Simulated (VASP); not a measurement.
# Fe3Co (P4/mmm) in VASP: a series of runs, part 2 of 2

VASP 6.6.1. The steps go on from the part before.

## 3. Single point, r2SCAN, collinear spin, ferromagnetic start

POSCAR

```
Fe3Co
1.0
    4.0235794450      0.0000000000      0.0000000000
    0.0000000000      4.0235794450      0.0000000000
    0.0000000000      0.0000000000      2.8277051700
Fe Co
3 1
Direct
    0.5000000000      0.5000000000      0.0000000000
    0.5000000000      0.0000000000      0.5000000000
    0.0000000000      0.5000000000      0.5000000000
    0.0000000000      0.0000000000      0.0000000000
```

INCAR.step1

```
PREC = Accurate ; ENCUT = 520
ISMEAR = 0 ; SIGMA = 0.1
LREAL = F ; LASPH = T
NELM = 150 ; ISPIN = 2
MAGMOM = 2.96 3.16 3.16 2.11 ; LMAXMIX = 4
NBANDS = 28 ; GGA = PE
ALGO = Normal ; EDIFF = 1E-4
LWAVE = T ; LCHARG = F
```

INCAR.step2

```
PREC = Accurate ; ENCUT = 520
EDIFF = 1E-7 ; ISMEAR = 0
SIGMA = 0.1 ; LREAL = F
LASPH = T ; NELM = 150
ALGO = Normal ; ISIF = 2
LWAVE = F ; LCHARG = T
ISPIN = 2 ; MAGMOM = 2.96 3.16 3.16 2.11
LORBIT = 11 ; LMAXMIX = 4
METAGGA = R2SCAN ; LMIXTAU = T
LELF = T ; LVHAR = T
NBANDS = 28 ; ISTART = 1
```

KPOINTS

```
regular mesh
0
Gamma
  2 2 2
```

Potentials or basis: VASP PAW PBE potentials, release 64 (Fe, Co).

Run with:

```sh
$ cat potpaw_PBE.64/Fe/POTCAR potpaw_PBE.64/Co/POTCAR > POTCAR
$ cp INCAR.step1 INCAR
$ mpirun -np 1 vasp_std > vasp.out
$ cp INCAR.step2 INCAR
$ mpirun -np 1 vasp_std > vasp.out
```

OUTCAR:

```text
PREC = Accurate
   ENCUT = 520
   EDIFF = 1E-7
   ISMEAR = 0
   LREAL = F
   LASPH = T
   NELM = 150
   ISIF = 2
   ISPIN = 2
   LORBIT = 11
   METAGGA = R2SCAN
   ISTART = 1

 ion  position               nearest neighbor table
   1  0.500  0.500  0.000-   2 2.46   3 2.46   2 2.46   3 2.46   2 2.46   2 2.46   3 2.46   3 2.46
                             4 2.85   4 2.85   4 2.85   4 2.85
   2  0.500  0.000  0.500-   1 2.46   4 2.46   1 2.46   4 2.46   1 2.46   1 2.46   4 2.46   4 2.46
                             3 2.85   3 2.85   3 2.85   3 2.85
   3  0.000  0.500  0.500-   1 2.46   4 2.46   1 2.46   4 2.46   4 2.46   4 2.46   1 2.46   1 2.46
                             2 2.85   2 2.85   2 2.85   2 2.85
   4  0.000  0.000  0.000-   2 2.46   3 2.46   2 2.46   3 2.46   3 2.46   3 2.46   2 2.46   2 2.46
                             1 2.85   1 2.85   1 2.85   1 2.85

  LATTYP: Found a simple tetragonal cell.
 ALAT       =     4.0235794450
 C/A-ratio  =     0.7027834814

  Lattice vectors:

 A1 = (   4.0235794450,   0.0000000000,   0.0000000000)
[... 564 lines left out ...]

  FORCE on cell =-STRESS in cart. coord.  units (eV):
  Direction    XX          YY          ZZ          XY          YZ          ZX
  --------------------------------------------------------------------------------------
  -------------------------------------------------------------------------------------
  Total        2.0149600      2.0149600      4.6066571      0.0000000      0.0000000      0.0000000
  in kB       70.5208816     70.5208816    161.2267800      0.0000000      0.0000000      0.0000000
  external PRESSURE =     100.7561811 kB  Pullay stress =       0.0000000 kB

 VOLUME and BASIS-vectors are now :
 -----------------------------------------------------------------------------
  energy-cutoff  :      520.00
  volume of cell :       45.78
      direct lattice vectors                 reciprocal lattice vectors
     4.023579445  0.000000000  0.000000000     0.248534921  0.000000000  0.000000000
     0.000000000  4.023579445  0.000000000     0.000000000  0.248534921  0.000000000
     0.000000000  0.000000000  2.827705170     0.000000000  0.000000000  0.353643658

 POSITION                                       TOTAL-FORCE (eV/Angst)
 -----------------------------------------------------------------------------------
      2.01179      2.01179      0.00000         0.000000      0.000000      0.000000
      2.01179      0.00000      1.41385         0.000000      0.000000      0.000000
      0.00000      2.01179      1.41385         0.000000      0.000000      0.000000
      0.00000      0.00000      0.00000         0.000000      0.000000      0.000000
 -----------------------------------------------------------------------------------
    total drift:                                0.000000      0.000000     -0.000000

  FREE ENERGIE OF THE ION-ELECTRON SYSTEM (eV)
  ---------------------------------------------------
  free  energy   TOTEN  =       -55.4393201865 eV

  energy  without entropy=      -55.4391749026  energy(sigma->0) =      -55.43924754

 total charge

# of ion       s       p       d       tot
------------------------------------------
    1        0.492   0.556   6.223   7.271
    2        0.492   0.570   6.132   7.195
    3        0.492   0.570   6.132   7.195
    4        0.501   0.543   7.262   8.306
--------------------------------------------------
tot          1.977   2.239  25.750  29.967

 magnetization (x)

# of ion       s       p       d       tot
------------------------------------------
    1        0.000  -0.186   2.905   2.719
    2        0.008  -0.191   3.064   2.881
    3        0.008  -0.191   3.064   2.881
    4       -0.013  -0.192   1.908   1.703
--------------------------------------------------
tot          0.003  -0.761  10.941  10.184
```

Wall time 3.2 min (1 thread of Intel Xeon 8259CL, shared host); peak memory 0.16 GiB.

Results:

- Free energy: -55.4393 eV
- Pressure: 10.1 GPa
- Net moment: 9.75 μB per cell
- Site moments: Fe +2.72, +2.88 (each value once); Co +1.70 μB
- Valence electrons inside the program's atomic spheres: Fe 7.27, 7.20 (each value once); Co 8.31

Stress tensor (GPa, compression positive):
```
 7.05  0.00  0.00
 0.00  7.05  0.00
 0.00  0.00 16.12
```

Levels at points of the mesh, in eV from the Fermi level:
Spin up:
| k point | band 18 | band 19 | band 20 | band 21 | band 22 | band 23 | band 24 | band 25 |
| --- | --- | --- | --- | --- | --- | --- | --- | --- |
| (0.00, 0.00, 0.00) | -1.16 | -1.13 | -0.92 | -0.92 | 0.24 | 0.24 | 6.54 | 6.66 |
| (0.50, 0.00, 0.00) | -2.31 | -2.21 | -2.10 | -1.04 | -1.04 | 4.60 | 4.66 | 7.20 |
| (0.50, 0.50, 0.00) | -2.63 | -2.02 | -2.02 | -0.91 | -0.91 | -0.84 | -0.77 | 16.77 |
| (0.00, 0.00, 0.50) | -2.10 | -2.05 | -2.04 | -0.85 | -0.72 | 8.19 | 8.19 | 8.23 |
| (0.50, 0.00, 0.50) | -1.96 | -1.94 | -1.76 | 1.36 | 1.53 | 1.54 | 1.57 | 10.62 |
| (0.50, 0.50, 0.50) | -0.93 | -0.86 | -0.86 | 0.28 | 0.28 | 0.32 | 0.35 | 6.41 |
Spin down:
| k point | band 8 | band 9 | band 10 | band 11 | band 12 | band 13 | band 14 | band 15 | band 16 | band 17 |
| --- | --- | --- | --- | --- | --- | --- | --- | --- | --- | --- |
| (0.00, 0.00, 0.00) | -0.61 | -0.61 | -0.41 | -0.31 | -0.31 | 1.71 | 1.72 | 1.83 | 2.26 | 2.39 |
| (0.50, 0.00, 0.00) | -1.11 | -0.75 | -0.69 | -0.58 | 0.38 | 0.63 | 0.93 | 1.07 | 1.40 | 1.58 |
| (0.50, 0.50, 0.00) | -0.71 | -0.63 | -0.63 | -0.61 | 0.23 | 0.23 | 0.24 | 0.42 | 0.48 | 1.10 |
| (0.00, 0.00, 0.50) | -2.08 | -0.73 | -0.67 | -0.22 | -0.22 | 0.31 | 0.31 | 0.82 | 1.33 | 2.23 |
| (0.50, 0.00, 0.50) | -1.75 | -1.71 | -1.58 | -1.33 | -1.22 | 1.35 | 1.41 | 1.85 | 2.01 | 2.04 |
| (0.50, 0.50, 0.50) | -1.48 | -0.62 | -0.59 | -0.59 | -0.50 | 1.60 | 1.68 | 1.68 | 1.92 | 2.37 |

Caveat: the k points lie up to 1.11 Å⁻¹ apart, too coarse for converged energies, forces and pressures; the PAW data sets were made with another functional, which shifts forces and pressure a little.

## 4. Single point, r2SCAN, collinear spin, ferromagnetic start

POSCAR is that of step 3.

INCAR.step1

```
SYSTEM = Fe3Co
PREC = Accurate ; ENCUT = 520
ISMEAR = 0 ; SIGMA = 0.1
LREAL = .FALSE. ; LASPH = .TRUE.
NELM = 150 ; ISPIN = 2
MAGMOM = 2.96 3.16 3.16 2.11 ; LMAXMIX = 4
NBANDS = 28 ; GGA = PE
ALGO = Normal ; EDIFF = 1E-4
LWAVE = .TRUE. ; LCHARG = .FALSE.
```

INCAR.step2

```
SYSTEM = Fe3Co
PREC = Accurate ; ENCUT = 520
EDIFF = 1E-6 ; ISMEAR = 0
SIGMA = 0.1 ; LREAL = .FALSE.
LASPH = .TRUE. ; NELM = 150
ALGO = Normal ; ISIF = 2
LWAVE = .FALSE. ; LCHARG = .TRUE.
ISPIN = 2 ; MAGMOM = 2.96 3.16 3.16 2.11
LORBIT = 11 ; LMAXMIX = 4
METAGGA = R2SCAN ; LMIXTAU = .TRUE.
LELF = .TRUE. ; LVHAR = .TRUE.
NBANDS = 28 ; ISTART = 1
```

KPOINTS

```
Automatic mesh
0
G
  2 2 4
  0 0 0
```

Run with:

```sh
$ cat potpaw_PBE.64/Fe/POTCAR potpaw_PBE.64/Co/POTCAR > POTCAR
$ cp INCAR.step1 INCAR
$ mpirun -np 1 vasp_std > vasp.out
$ cp INCAR.step2 INCAR
$ mpirun -np 1 vasp_std > vasp.out
```

Wall time 3 min (1 thread of Intel Xeon 8259CL, shared host); peak memory 0.16 GiB.

The run converged. Its results:

```
Free energy                                           : -56.4525 eV
Pressure                                              : 8.1 GPa
Net moment                                            : 10.62 μB per cell
Site moments                                          : Fe +2.93, +3.00 (each value once); Co +1.95 μB
Valence electrons inside the program's atomic spheres : Fe 7.25, 7.21 (each value once); Co 8.28
```

Stress tensor (GPa, compression positive):
```
9.19 0.00 0.00
0.00 9.19 0.00
0.00 0.00 5.86
```

Levels at points of the mesh, in eV from the Fermi level:
Spin up:
```
           k point  band 20  band 21  band 22  band 23  band 24  band 25
(0.00, 0.00, 0.00)    -0.82    -0.82     0.36     0.36     6.69     6.82
(0.50, 0.00, 0.00)    -2.01    -1.02    -0.90     4.74     4.82     7.34
(0.50, 0.50, 0.00)    -2.15    -0.81    -0.65    -0.65    -0.65    16.94
(0.00, 0.00, 0.50)    -1.94    -0.61    -0.55     8.34     8.34     8.35
(0.50, 0.00, 0.50)    -1.59     1.50     1.59     1.68     1.74    10.78
(0.50, 0.50, 0.50)    -0.68     0.39     0.41     0.44     0.44     6.61
```
Spin down:
```tsv
k point	band 7	band 8	band 9	band 10	band 11	band 12	band 13	band 14	band 15	band 16
(0.00, 0.00, 0.00)	-1.43	-0.15	-0.15	-0.12	0.10	0.10	1.81	1.99	2.00	2.41
(0.50, 0.00, 0.00)	-1.08	-0.88	-0.36	-0.30	-0.23	0.73	0.91	1.38	1.38	1.59
(0.50, 0.50, 0.00)	-0.49	-0.31	-0.31	-0.31	-0.31	0.60	0.60	0.63	0.71	0.76
(0.00, 0.00, 0.50)	-1.68	-1.68	-0.52	-0.23	0.18	0.18	0.68	0.68	1.01	1.70
(0.50, 0.00, 0.50)	-1.50	-1.38	-1.29	-1.20	-0.92	-0.89	1.61	1.75	1.94	2.26
(0.50, 0.50, 0.50)	-1.40	-1.13	-0.18	-0.11	-0.11	0.00	1.75	1.83	2.08	2.08
```

Caveat: the k points lie up to 0.78 Å⁻¹ apart; the PAW data sets were made with another functional, which shifts forces and pressure a little.

## 5. Summary

```tsv
k mesh	gap on the mesh (eV)	pressure (GPa)	moment (μB)
1 × 1 × 1	-	6.4	13.00
2 × 2 × 2	none	10.1	9.75
2 × 2 × 4	none	8.1	10.62
```

Alike in all rows: task single point; level r2SCAN; potentials or basis VASP PAW PBE potentials, release 64 (Fe, Co); spin collinear, ferromagnetic start; cell as given; cutoff (eV) 520; smearing gaussian 0.1 eV.

Caveats: all runs use coarse meshes; the PAW data sets were made with another functional, which shifts forces and pressure a little.

Total energies depend on the potentials used, so only differences within one code and one set of settings carry meaning.
